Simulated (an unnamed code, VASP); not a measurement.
**One calculation of BN, two programs**

```xyz
2
Lattice="0.0000 1.8130 1.8130 1.8130 0.0000 1.8130 1.8130 1.8130 0.0000" Properties=species:S:1:pos:R:3 pbc="T T T"
B     0.0000    0.0000    0.0000
N     2.6906    2.7484    2.7484
```

Change from the starting cell: all N atoms moved -0.050 Å, as atom 2 towards its neighbour atom 1 (B) at 1.570 Å.

Alike in both runs: task single point; functional r2SCAN; k mesh 12 × 12 × 12; occupations gaussian, width 0.05 eV; no spin polarisation.

```csv
,VASP,unnamed code
version,VASP 6.6.1,unnamed code
potentials or method,"VASP PAW PBE potentials, release 64 (B_h, N_h)","scalar-relativistic, plane waves, PAW"
plane-wave cutoff (eV),1460,500
valence electrons in the cell,8,8
```

The unnamed code gave:

* gap on the k mesh at the Fermi level (eV): 4.47
* least direct gap on the mesh (eV): 8.66
* pressure (GPa): -4.5
* traceless stress, the component that is largest in VASP (GPa): -0.46
* rms of the force components (eV/Å): 0.605

Estimate VASP's values.

gap on the k mesh at the Fermi level (eV): 4.46; least direct gap on the mesh (eV): 8.65; pressure (GPa): -4.9; traceless stress, the component that is largest in VASP (GPa): -0.45; rms of the force components (eV/Å): 0.606.

VASP's potentials were made for PBE, not for r2SCAN. Atom by atom the forces differ by 0.001 eV/Å (rms over components).

Cost of the runs:

- unnamed code: 1.4 s of wall time on 1 thread of an AMD EPYC 9R45 (Zen 5), started by `dft run input.yaml --threads 1 --pin off --max-ram 2560MiB --backend cpu --events-out ev --progress --plain --runs-dir out`.

Each time is that of a single run on a shared host, so it is rough. A time includes anything else that the run computed. The unnamed code was a development build.
